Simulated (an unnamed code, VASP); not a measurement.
# One calculation of Lu, two programs

The input INCAR:

```
ALGO = Normal
DIPOL = 0.5 0.5 0.500
EDIFF = 1E-7
ENCUT = 520
GGA = CA
IDIPOL = 3
ISIF = 2
ISMEAR = -1
LASPH = True
LCHARG = False
LDIPOL = True
LREAL = False
LWAVE = False
NBANDS = 32
NELM = 80
PREC = Accurate
SIGMA = 0.1
```

File KPOINTS:

```
k-points
0
Gamma
  10 6 1
```

POSCAR

```
Lu
1.0
    3.3814515086      0.0000000000      0.0000000000
    0.0000000000      5.2578745098      0.0000000000
    0.0000000000      0.0000000000     16.9761000000
Lu
2
Direct
    0.7500000000      0.7500000000      0.4712495519
    0.2500000000      0.2500000000      0.5287504481
```

Input for the unnamed code:

```yaml
crystal:
  lattice:
    - [3.3814515086, 0.0, 0.0]
    - [0.0, 5.2578745098, 0.0]
    - [0.0, 0.0, 16.9761]
  atoms:
    - { symbol: Lu, position: [0.75, 0.75, 0.4712495519] }
    - { symbol: Lu, position: [0.25, 0.25, 0.5287504481] }
kpoints:
  mp_grid: { grid: [10, 6, 1] }
scf:
  occupations: { method: fermi_dirac, width: 0.1 }
hamiltonian:
  xc: lda
  pseudopotentials: { kind: all_electron, lapw: { basis_error: 0.001 } }
output:
  forces: true
  stress: true
  eigenvalues: true
  populations: true
  dos: { projected: true, de: 0.2, e_range: [-14, 8] }
efield:
  axis: 3
  amplitude: 0
  dipole_correction: true
```

Alike in both runs: task single point; functional LDA; k mesh 10 × 6 × 1; occupations fermi-dirac, width 0.1 eV; no spin polarisation.

|  | VASP | unnamed code |
| --- | --- | --- |
| version | VASP 6.6.1 | unnamed code |
| potentials or method | VASP PAW PBE potentials, release 64 (Lu), cutoff 520 eV | all-electron LAPW, scalar-relativistic |

```tsv
	VASP	unnamed code	unnamed code less VASP
rms of the force components (eV/Å)	0.184	0.181	-0.0030
```

VASP's potentials were made for PBE, not for LDA. LDA's correlation is that of Perdew and Zunger in VASP and of Perdew and Wang (1992) in the unnamed code. Atom by atom the forces differ by 0.003 eV/Å (rms over components). The unnamed code ran all-electron here, and VASP with PAW potentials.

Spin-orbit coupling is off throughout.

Run times:

- unnamed code: 81 s of wall time on 1 thread of an Arm Neoverse V2, started by `dft run input.yaml --threads 1 --pin off --max-ram 3584MiB --backend cpu --events-out ev --progress --plain --runs-dir out`.

Each run was timed once on a host shared with other jobs, which can slow it. A time includes anything else that the run computed. The unnamed code was a development build.
